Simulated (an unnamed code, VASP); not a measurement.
One calculation of C, two programs

INCAR

```
SYSTEM = C
PREC = Accurate ; ENCUT = 520
EDIFF = 1E-7 ; ISMEAR = 0
SIGMA = 0.05 ; LREAL = .False.
LASPH = .True. ; NELM = 100
ALGO = Normal ; ISIF = 2
LWAVE = .False. ; LCHARG = .True.
GGA = PE ; LELF = .True.
LVHAR = .True. ; NBANDS = 11
```

KPOINTS

```
Automatic mesh
0
Gamma
  16 16 10
  0 0 0
```

POSCAR

```
C
1.0
    2.0869012214     -1.1841256863      0.0214433887
    2.0869012214      1.1841256863      0.0214433887
   -1.3175587807      0.0000000000      3.4977561885
C
2
Direct
    0.8029784119      0.8029784119      0.0113314119
    0.1970215881      0.1970215881      0.9886685881
```

Input for the unnamed code:

```yaml
crystal:
  lattice:
    - [2.0869012214, -1.1841256863, 0.0214433887]
    - [2.0869012214, 1.1841256863, 0.0214433887]
    - [-1.3175587807, 0.0, 3.4977561885]
  atoms:
    - { symbol: C, position: [0.8029784119, 0.8029784119, 0.0113314119] }
    - { symbol: C, position: [0.1970215881, 0.1970215881, 0.9886685881] }
basis:
  ecutwfc: 420
kpoints:
  mp_grid: { grid: [16, 16, 10] }
hamiltonian:
  xc: pbe
scf:
  occupations: { method: gaussian, width: 0.05 }
output:
  forces: true
  stress: true
  eigenvalues: true
  populations: true
```

Alike in both runs: task single point; functional PBE; k mesh 16 × 16 × 10; occupations gaussian, width 0.05 eV; no spin polarisation.

```csv
,VASP,unnamed code
version,VASP 6.6.1,unnamed code
potentials or method,"VASP PAW PBE potentials, release 64 (C)","scalar-relativistic, plane waves, PAW"
plane-wave cutoff (eV),520,420
valence electrons in the cell,8,8
```

|  | VASP | unnamed code | unnamed code less VASP |
| --- | --- | --- | --- |
| gap on the k mesh at the Fermi level (eV) | none | none | - |
| pressure (GPa) | 60.2 | 60.2 | -0.02 |
| traceless stress, the component that is largest in VASP (GPa) | 83.72 | 83.43 | -0.291 |
| rms of the force components (eV/Å) | 5.683 | 5.702 | +0.0191 |

Atom by atom the forces differ by 0.020 eV/Å (rms over components). A gap of «none» marks a metal or a gap that the smearing closes. Both programs put the cell under a high pressure, so it lies far from rest at this level.

Noted on VASP's run: the cell as given lies far from equilibrium.

Run times:

- unnamed code: 20 s of wall time on 1 thread (processor not recorded), started by `dft run input.yaml --threads 1 --pin off --max-ram 1331MiB --backend cpu --events-out ev --progress --plain --runs-dir out`.

Each run was timed once on a host shared with other jobs, which can slow it. A run may also have computed things that aren't shown. The unnamed code was a development build.
